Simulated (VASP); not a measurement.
A run of VASP 6.6.1:

INCAR

```
PREC     = Accurate       # precision mode
ENCUT    = 400            # plane-wave cutoff, eV
EDIFF    = 1E-6           # SCF threshold, eV
ISMEAR   = 0              # smearing method
SIGMA    = 0.1            # smearing width, eV
LREAL    = F              # projectors in reciprocal space
LASPH    = T              # aspherical terms in the spheres
NELM     = 120            # most SCF steps
ALGO     = Normal         # electronic algorithm
ISIF     = 2              # what is computed and relaxed
LWAVE    = F              # write WAVECAR
LCHARG   = F              # write CHGCAR
LDIPOL   = T            
IDIPOL   = 3            
DIPOL    = 0.5 0.5 0.500
GGA      = PE             # functional
IVDW     = 12             # dispersion correction
NBANDS   = 18             # bands
GGA_COMPAT= F            
NELMDL   = -8
```

File KPOINTS:

```
regular mesh
0
Gamma
  12 12 1
```

POSCAR

```
Te2Pt
1.0
    3.7300000000      0.0000000000      0.0000000000
   -1.8650000000      3.2302747561      0.0000000000
    0.0000000000      0.0000000000     32.0000000000
Pt Te
1 2
Direct
    0.0000000000      0.0000000000      0.5000000000
    0.3333333333      0.6666666667      0.5440312500
    0.3333333333      0.6666666667      0.4559687500
```

Potentials or basis: VASP PAW PBE potentials, release 64 (Pt, Te).

Command:

```sh
$ cat potpaw_PBE.64/Pt/POTCAR potpaw_PBE.64/Te/POTCAR > POTCAR
$ mpirun -np 1 vasp_std > vasp.out
```

Hardware: 1 thread of Intel Xeon 8481C, with other jobs on the host.

**Question.** Estimate the wall time of this run.

**Answer.** It took 2.1 min on 1 thread of Intel Xeon 8481C, on a shared host, peak memory 0.37 GiB. Counts: scf iterations 25, k points 19.
